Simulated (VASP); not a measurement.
A run of VASP 6.6.1:

File INCAR:

```
SYSTEM = SnS2
GGA = RE
LDIPOL = .TRUE.
IDIPOL = 3
DIPOL = 0.5 0.5 0.499
ISMEAR = 0
SIGMA = 0.03
LWAVE = .FALSE.
LCHARG = .FALSE.
ISIF = 0
PREC = Accurate
LASPH = .TRUE.
LREAL = .FALSE.
ALGO = Normal
EDIFF = 1E-6
NELM = 120
GGA_COMPAT = .FALSE.
ENCUT = 340
EFERMI = MIDGAP
```

KPOINTS

```
Automatic mesh
0
Gamma
  7 7 1
  0 0 0
```

The input POSCAR:

```
SnS2
1.0
    3.6390000000      0.0000000000      0.0000000000
   -1.8195000000     -3.1514664444      0.0000000000
    0.0000000000      0.0000000000    -18.9340000000
S Sn
2 1
Direct
    0.0000000000      0.0000000000      0.4225203300
    0.3333333300      0.6666666700      0.5774796700
    0.6666666700      0.3333333300      0.4978874000
```

Potentials or basis: VASP PAW PBE potentials, release 64 (S, Sn_d).

Launch:

```console
$ cat potpaw_PBE.64/S/POTCAR potpaw_PBE.64/Sn_d/POTCAR > POTCAR
$ mpirun -np 1 vasp_std > vasp.out
```

Hardware: 1 thread of AMD EPYC 9R45 96-Core Processor (Zen 5), on a shared host.

Question: How long does it take, and how much memory?

Answer: Run time: 18 s on 1 thread of AMD EPYC 9R45 96-Core Processor (Zen 5) (shared host), peak memory 0.2 GiB. Counts: scf iterations 22, k points 8.
